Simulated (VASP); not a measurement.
# SnO in VASP: a series of runs

The runs below take SnO through single point, with PBE+D3(BJ).

Program: VASP 6.6.1. These are calculated values, not measurements. Logs are shortened: lines on timing, memory, paths and dates and some standing lists are left out, and cuts for length are marked.

## (1) The cell of the first run

The cell holds a slab with vacuum, 8 atoms: a = 3.820 Å, b = 3.820 Å, c = 22.226 Å, α = 90.00°, β = 90.00°, γ = 90.00°.

## (2) Single point, PBE+D3(BJ) (layers slid over each other)

INCAR

```
PREC = Accurate
ENCUT = 520
EDIFF = 1E-6
ISMEAR = 0
SIGMA = 0.05
LREAL = F
LASPH = T
NELM = 120
ALGO = Normal
ISIF = 2
LWAVE = F
LCHARG = F
LDIPOL = T
IDIPOL = 3
DIPOL = 0.5 0.5 0.428
GGA = PE
IVDW = 12
NBANDS = 50
GGA_COMPAT = F
NELMDL = -8
```

KPOINTS

```
Automatic mesh
0
Gamma
  7 7 1
```

POSCAR

```
SnO
1.0
    3.8201634548      0.0000000000      0.0000000000
    0.0000000000      3.8201634548      0.0000000000
    0.0000000000      0.0000000000     22.2260811900
Sn O
4 4
Direct
    0.7500000000      0.2500000000      0.2024648413
    0.2500000000      0.7500000000      0.3087832055
    0.5000000000      1.0000000000      0.5472417963
    0.0000000000      1.5000000000      0.6535601605
    0.2500000000      0.2500000000      0.2556240234
    0.7500000000      0.7500000000      0.2556240234
    0.0000000000      1.0000000000      0.6004009784
    0.5000000000      1.5000000000      0.6004009784
```

Potentials or basis: VASP PAW PBE potentials, release 64 (Sn_d, O).

The run is started by

```bash
> cat potpaw_PBE.64/Sn_d/POTCAR potpaw_PBE.64/O/POTCAR > POTCAR
> mpirun -np 1 vasp_std > vasp.out
```

OUTCAR:

```text
PREC = Accurate
   ENCUT = 520
   EDIFF = 1E-6
   ISMEAR = 0
   LREAL = F
   LASPH = T
   NELM = 120
   ISIF = 2
   GGA = PE
   IVDW = 12
   NELMDL = -8
 IVDW          = 12

 ion  position               nearest neighbor table
   1  0.750  0.250  0.202-   5 2.25   6 2.25   6 2.25   5 2.25   2 3.59   2 3.59   2 3.59   2 3.59

   2  0.250  0.750  0.309-   5 2.25   6 2.25   5 2.25   6 2.25   1 3.59   1 3.59   1 3.59   1 3.59

   3  0.500  0.000  0.547-   7 2.25   8 2.25   8 2.25   7 2.25   4 3.59   4 3.59   4 3.59   4 3.59

   4  0.000  0.500  0.654-   7 2.25   8 2.25   7 2.25   8 2.25   3 3.59   3 3.59   3 3.59   3 3.59

   5  0.250  0.250  0.256-   2 2.25   2 2.25   1 2.25   1 2.25
   6  0.750  0.750  0.256-   2 2.25   2 2.25   1 2.25   1 2.25
   7  0.000  0.000  0.600-   4 2.25   4 2.25   3 2.25   3 2.25
   8  0.500  0.500  0.600-   4 2.25   4 2.25   3 2.25   3 2.25

  LATTYP: Found a simple tetragonal cell.
 ALAT       =     3.8201634548
 C/A-ratio  =     5.8180969095

  Lattice vectors:

 A1 = (   3.8201634548,   0.0000000000,   0.0000000000)
 A2 = (   0.0000000000,   3.8201634548,   0.0000000000)
 A3 = (   0.0000000000,   0.0000000000,  22.2260811900)

Analysis of symmetry for initial positions (statically):
=====================================================================
 Subroutine PRICEL returns:
 Original cell was already a primitive cell.

 Routine SETGRP: Setting up the symmetry group for a
 simple tetragonal supercell.

 Subroutine GETGRP returns: Found  4 space group operations
 (whereof  1 operations were pure point group operations)
 out of a pool of 16 trial point group operations.

The static configuration has the point symmetry C_1 .
 The point group associated with its full space group is C_2h.

Analysis of symmetry for dynamics (positions and initial velocities):
=====================================================================
 Subroutine PRICEL returns:
 Original cell was already a primitive cell.

 Routine SETGRP: Setting up the symmetry group for a
 simple tetragonal supercell.

 Subroutine GETGRP returns: Found  4 space group operations
 (whereof  1 operations were pure point group operations)
 out of a pool of 16 trial point group operations.

The dynamic configuration has the point symmetry C_1 .
 The point group associated with its full space group is C_2h.

[... 110 lines left out ...]
   TEBEG  =    0.0;   TEEND  =   0.0 temperature during run
   PSTRESS=    0.0 pullay stress
   NELECT =      80.0000    total number of electrons
   NUPDOWN=      -1.0000    fix difference up-down
   EMIN   =  10.00;   EMAX   =-10.00  energy-range for DOS
   EFERMI =   0.00;   METHOD = LEGACY
   ISMEAR =     0;   SIGMA  =   0.05  broadening in eV -4-tet -1-fermi 0-gaus
   EFERMI_NEDOS =   21; number of points for ismear=-14 and -15
   IALGO  =     38    algorithm
   IMIX   =      4    mixing-type and parameters
     AMIX     =   0.40;   BMIX     =  1.00
     AMIX_MAG =   1.60;   BMIX_MAG =  1.00
  volume/ion in A,a.u.               =      40.54       273.61
  Fermi-wavevector in a.u.,A,eV,Ry     =   1.026666  1.940118 14.341130  1.054043
  Thomas-Fermi vector in A             =   2.160571
   LORBIT       =      0    0 simple, 1 ext, 2 COOP (PROOUT), +10 PAW based schemes
   GGA     = PE    functional components
   LHFCALC =     F    Hartree Fock is set to
   AEXX    =    0.0000 exact exchange contribution
   IVDW    =    12    specifies the selected vdW correction
   LEPSILON=     F    determine dielectric tensor
   LRPA    =     F    only Hartree local field effects (RPA)
 non-spin polarized calculation
 Gauss-broadening in eV      SIGMA  =   0.05
  energy-cutoff  :      520.00
  volume of cell :      324.36
 maximum number of plane-waves:      8769
   NGX = 15   NGY = 15   NGZ = 83

 dipolmoment           0.000000      0.000000      0.000103 electrons x Angstroem

 number of electron      79.9999970 magnetization

 dipolmoment           0.000000      0.000000     -0.000013 electrons x Angstroem

 Free energy of the ion-electron system (eV)
  ---------------------------------------------------
  ext. energy  EPLUGINS =         0.00000000
  ---------------------------------------------------
  free energy    TOTEN  =       -45.16625101 eV

  energy without entropy =      -45.16625101  energy(sigma->0) =      -45.16625101

 E-fermi :  -0.1007     XC(G=0):  -5.4214

 val. band max:       -0.3836167157   @ k =  -0.1429   0.1429   0.0000
 cond. band min:       2.3703899080   @ k =   0.0000   0.0000   0.0000
 fundamental gap:      2.7540066236
 Fermi energy:        -0.1006692065

 k-point     1 :       0.0000    0.0000    0.0000
  band No.  band energies     occupation
      1     -21.0524      2.00000
      2     -21.0523      2.00000
      3     -20.6916      2.00000
      4     -20.6916      2.00000
      5     -20.6535      2.00000
      6     -20.6535      2.00000
[... 837 lines left out ...]
     49       6.1310      0.00000
     50       6.3922      0.00000

------------------------ aborting loop because EDIFF is reached ----------------------------------------

 vacuum level on the upper side and lower side of the slab       (xc-potential included)        -0.225        -0.214

 Edisp (eV)   -1.16979

 E8    (eV) :    -0.5174

  FORCE on cell =-STRESS in cart. coord.  units (eV):
  Direction    XX          YY          ZZ          XY          YZ          ZX
  --------------------------------------------------------------------------------------
  -------------------------------------------------------------------------------------
  Total       0.15530     0.15530    -0.00842     0.00130     0.01452     0.01452
  in kB       0.76712     0.76712    -0.04161     0.00641     0.07171     0.07171
  external pressure =        0.50 kB  Pullay stress =        0.00 kB

 VOLUME and BASIS-vectors are now :
 -----------------------------------------------------------------------------
  energy-cutoff  :      520.00
  volume of cell :      324.36
      direct lattice vectors                 reciprocal lattice vectors
     3.820163455  0.000000000  0.000000000     0.261768904  0.000000000  0.000000000
     0.000000000  3.820163455  0.000000000     0.000000000  0.261768904  0.000000000
     0.000000000  0.000000000 22.226081190     0.000000000  0.000000000  0.044992187

 POSITION                                       TOTAL-FORCE (eV/Angst)
 -----------------------------------------------------------------------------------
      2.86512      0.95504      4.50000        -0.000337     -0.000337     -0.090835
      0.95504      2.86512      6.86304        -0.000434     -0.000434      0.136213
      1.91008      0.00000     12.16304         0.000434      0.000434     -0.136213
      0.00000      1.91008     14.52608         0.000337      0.000337      0.090835
      0.95504      0.95504      5.68152         0.000624     -0.001799      0.002046
      2.86512      2.86512      5.68152        -0.001799      0.000624      0.002046
      0.00000      0.00000     13.34456         0.001799     -0.000624     -0.002046
      1.91008      1.91008     13.34456        -0.000624      0.001799     -0.002046
 -----------------------------------------------------------------------------------
    total drift:                               -0.000000     -0.000000     -0.000670

  FREE ENERGIE OF THE ION-ELECTRON SYSTEM (eV)
  ---------------------------------------------------
  free  energy   TOTEN  =       -46.3360414902 eV

  energy  without entropy=      -46.3360414902  energy(sigma->0) =      -46.33604149

 vacuum level on the upper side and lower side of the slab         4.714         4.727
```

OSZICAR:

```text
N       E                     dE             d eps       ncg     rms          rms(c)
DAV:   1     0.938779706249E+03    0.93878E+03   -0.38065E+04  1728   0.179E+03
DAV:   2     0.132822278736E+03   -0.80596E+03   -0.77717E+03  1776   0.494E+02
DAV:   3    -0.395316153709E+02   -0.17235E+03   -0.16696E+03  1968   0.219E+02
[... 17 lines left out ...]
DAV:  21    -0.451662187219E+02   -0.44465E-04   -0.84437E-06  1992   0.281E-02    0.257E-03
DAV:  22    -0.451662444090E+02   -0.25687E-04   -0.21742E-06  1260   0.115E-02    0.162E-03
DAV:  23    -0.451662494350E+02   -0.50260E-05   -0.82013E-07  1258   0.698E-03    0.138E-03
DAV:  24    -0.451662505055E+02   -0.10704E-05   -0.17710E-07  1136   0.310E-03    0.105E-03
DAV:  25    -0.451662510129E+02   -0.50747E-06   -0.16680E-07  1170   0.452E-03
   1 F= -.46336041E+02 E0= -.46336041E+02  d E =-.310554E-16
```

Wall time 10 min (1 thread of Oxide Virtual Turin-like, shared host); peak memory 0.41 GiB.

What came out:

* Free energy: -46.3360 eV
* Largest force: 0.136 eV/Å
* Band gap on the k mesh: 2.75 eV (least direct gap 2.78 eV)
* Dispersion energy per atom: -0.146 eV

Forces in eV/Å, atoms in the order of the input:
```
Sn   0.000  0.000 -0.091
Sn   0.000  0.000  0.136
Sn   0.000  0.000 -0.136
Sn   0.000  0.000  0.091
O    0.001 -0.002  0.002
O   -0.002  0.001  0.002
O    0.002 -0.001 -0.002
O   -0.001  0.002 -0.002
```

Caveat: the cell differs from its parent crystal (layers slid over each other); spin-orbit coupling is left out, which moves the levels of the heavy elements.

## (3) Single point, PBE+D3(BJ) (layers slid over each other)

INCAR

```
SYSTEM = SnO
PREC = Accurate ; ENCUT = 520
EDIFF = 1E-6 ; ISMEAR = 0
SIGMA = 0.05 ; LREAL = .False.
LASPH = .True. ; NELM = 120
ALGO = Normal ; ISIF = 2
LWAVE = .False. ; LCHARG = .False.
LDIPOL = .True. ; IDIPOL = 3
DIPOL = 0.5 0.5 0.388 ; GGA = PE
IVDW = 12 ; NBANDS = 50
GGA_COMPAT = .False. ; NELMDL = -8
```

KPOINTS

```
regular mesh
0
Gamma
  7 7 1
  0 0 0
```

POSCAR

```
SnO
1.0
    3.8201634548      0.0000000000      0.0000000000
    0.0000000000      3.8201634548      0.0000000000
    0.0000000000      0.0000000000     22.2260811900
Sn O
4 4
Direct
    0.7500000000      0.2500000000      0.2024648413
    0.2500000000      0.7500000000      0.3087832055
    0.6250000000      1.1250000000      0.4662558598
    0.1250000000      1.6250000000      0.5725742240
    0.2500000000      0.2500000000      0.2556240234
    0.7500000000      0.7500000000      0.2556240234
    0.1250000000      1.1250000000      0.5194150419
    0.6250000000      1.6250000000      0.5194150419
```

Potentials or basis: VASP PAW PBE potentials, release 64 (Sn_d, O).

The run is started by

```bash
> cat potpaw_PBE.64/Sn_d/POTCAR potpaw_PBE.64/O/POTCAR > POTCAR
> mpirun -np 1 vasp_std > vasp.out
```

It took 8.4 min on 1 thread of Oxide Virtual Turin-like, shared host; peak memory 0.41 GiB.

It converged, with:

| Quantity | Value |
| --- | --- |
| Free energy | -46.5220 eV |
| Largest force | 0.162 eV/Å |
| Band gap on the k mesh | 2.17 eV (least direct gap 2.45 eV) |
| Dispersion energy per atom | -0.164 eV |

Forces in eV/Å, atoms in the order of the input:
```
Sn  -0.007 -0.007 -0.060
Sn  -0.038 -0.038  0.153
Sn   0.038  0.038 -0.153
Sn   0.007  0.007  0.060
O    0.014 -0.042  0.025
O   -0.042  0.014  0.025
O    0.042 -0.014 -0.025
O   -0.014  0.042 -0.025
```

Levels at points of the mesh, in eV from the valence-band top:
```tsv
k point	band 37	band 38	band 39	band 40	band 41	band 42	band 43	band 44
(0.00, 0.00, 0.00)	-2.13	-2.13	-0.89	-0.03	2.43	2.67	2.69	4.09
```

Caveat: the cell differs from its parent crystal (layers slid over each other); spin-orbit coupling is left out, which moves the levels of the heavy elements.

## (4) Single point, PBE+D3(BJ) (layers slid over each other)

INCAR

```
SYSTEM = SnO
  ALGO = Normal
  DIPOL = 0.5 0.5 0.399
  EDIFF = 1E-6
  ENCUT = 520
  GGA = PE
  GGA_COMPAT = .FALSE.
  IDIPOL = 3
  ISIF = 2
  ISMEAR = 0
  IVDW = 12
  LASPH = .TRUE.
  LCHARG = .FALSE.
  LDIPOL = .TRUE.
  LREAL = .FALSE.
  LWAVE = .FALSE.
  NBANDS = 50
  NELM = 120
  NELMDL = -8
  PREC = Accurate
  SIGMA = 0.05
```

KPOINTS

```
k-points
0
G
  7 7 1
  0 0 0
```

POSCAR

```
SnO
1.0
    3.8201634548      0.0000000000      0.0000000000
    0.0000000000      3.8201634548      0.0000000000
    0.0000000000      0.0000000000     22.2260811900
Sn O
4 4
Direct
    0.7500000000      0.2500000000      0.2024648413
    0.2500000000      0.7500000000      0.3087832055
    0.6250000000      1.1250000000      0.4896517970
    0.1250000000      1.6250000000      0.5959701612
    0.2500000000      0.2500000000      0.2556240234
    0.7500000000      0.7500000000      0.2556240234
    0.1250000000      1.1250000000      0.5428109791
    0.6250000000      1.6250000000      0.5428109791
```

The run is started by

```bash
> cat potpaw_PBE.64/Sn_d/POTCAR potpaw_PBE.64/O/POTCAR > POTCAR
> mpirun -np 1 vasp_std > vasp.out
```

Wall time 8.9 min (1 thread of Oxide Virtual Turin-like, shared host); peak memory 0.41 GiB.

Results (log left out):

- Free energy: -46.4508 eV
- Largest force: 0.176 eV/Å
- Band gap on the k mesh: 2.53 eV (least direct gap 2.55 eV)
- Dispersion energy per atom: -0.157 eV

Forces in eV/Å, atoms in the order of the input:
```
Sn  -0.003 -0.003 -0.076
Sn  -0.012 -0.012  0.175
Sn   0.012  0.012 -0.175
Sn   0.003  0.003  0.076
O    0.006 -0.016  0.014
O   -0.016  0.006  0.014
O    0.016 -0.006 -0.014
O   -0.006  0.016 -0.014
```

Levels at points of the mesh, in eV from the valence-band top:
```
           k point  band 37  band 38  band 39  band 40  band 41  band 42  band 43  band 44
(0.00, 0.00, 0.00)    -1.96    -1.96    -0.63    -0.02     2.53     2.85     2.85     3.86
```

Caveat: the cell differs from its parent crystal (layers slid over each other); spin-orbit coupling is left out, which moves the levels of the heavy elements.

## (5) Overview

| cell | gap on the mesh (eV) | largest force (eV/Å) |
| --- | --- | --- |
| as given, atomic positions A | 2.75 | 0.14 |
| as given, atomic positions B | 2.17 | 0.16 |
| as given, atomic positions C | 2.53 | 0.18 |

Alike in all rows: task single point; level PBE+D3(BJ); potentials or basis VASP PAW PBE potentials, release 64 (Sn_d, O); no spin polarisation; k mesh 7 × 7 × 1; cutoff (eV) 520; smearing gaussian 0.05 eV.

Caveats: spin-orbit coupling is left out, which moves the levels of the heavy elements.

Absolute energies hang on the potentials; compare differences alone.
